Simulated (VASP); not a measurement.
## Lu3Si: single point with PBE

Lu3Si:

```
Lu Si
1.0
     4.52068    0.00000    0.00000
     0.00000    4.52068    0.00000
     0.00000    0.00000    4.52068
Lu Si
3 1
Direct
  0.00000 0.50000 0.50000
  0.50000 0.50000 0.00000
  0.50000 0.00000 0.51770
  0.00000 0.00000 0.00000
```

This cell differs from its parent crystal: atom 3 (Lu) moved 0.08 Å along z.

| Quantity | Value |
| --- | --- |
| Program | VASP 6.6.1 |
| Task | single point |
| Functional | PBE |
| Potentials or basis | VASP PAW PBE potentials, release 64 (Lu, Si) |
| Cutoff | 520 eV |
| k mesh | 8 × 8 × 8 |
| Occupations | gaussian, width 0.05 eV |
| Spin | no spin polarisation |

The pressure is -7.4 GPa. The largest force is 0.409 eV/Å and the band gap on the k mesh is zero (an odd number of electrons rules out a gap without spin polarisation).

Forces on the atoms (eV/Å):
```
Lu   0.000  0.000  0.042
Lu   0.000  0.000  0.318
Lu   0.000  0.000 -0.409
Si   0.000  0.000  0.048
```

Levels at points of the mesh, in eV from the Fermi level:
```tsv
k point	band 36	band 37	band 38	band 39	band 40	band 41	band 42	band 43	band 44	band 45
(0.00, 0.00, 0.00)	-1.68	-1.67	-0.77	-0.75	-0.75	-0.57	-0.57	-0.56	2.35	3.52
(0.50, 0.00, 0.00)	-1.98	-1.84	-1.83	-0.01	0.13	1.19	1.24	1.26	1.98	1.99
(0.00, 0.50, 0.00)	-1.98	-1.84	-1.84	-0.03	0.15	1.19	1.26	1.27	1.97	1.98
(0.00, 0.00, 0.50)	-1.98	-1.83	-1.83	-0.01	0.13	1.19	1.26	1.26	1.97	2.00
(0.50, 0.50, 0.00)	-3.82	-2.18	-1.82	0.27	0.28	0.37	1.51	1.51	1.89	2.94
(0.00, 0.50, 0.50)	-3.82	-2.19	-1.83	0.28	0.29	0.36	1.50	1.51	1.89	2.89
(0.50, 0.00, 0.50)	-3.82	-2.19	-1.82	0.26	0.28	0.37	1.49	1.51	1.89	2.91
(0.50, 0.50, 0.50)	-2.45	-2.45	-1.92	-1.92	-1.92	1.02	2.04	2.05	2.05	3.06
```

Wall time 24 min on 1 thread of AMD EPYC 9R45 96-Core Processor (Zen 5), on a shared host, peak memory 0.51 GiB.

Caveat: the cell differs from its parent crystal (atom 3 (Lu) moved 0.08 Å along z); the cell stands under tension; spin-orbit coupling is left out, which moves the levels of the heavy elements.
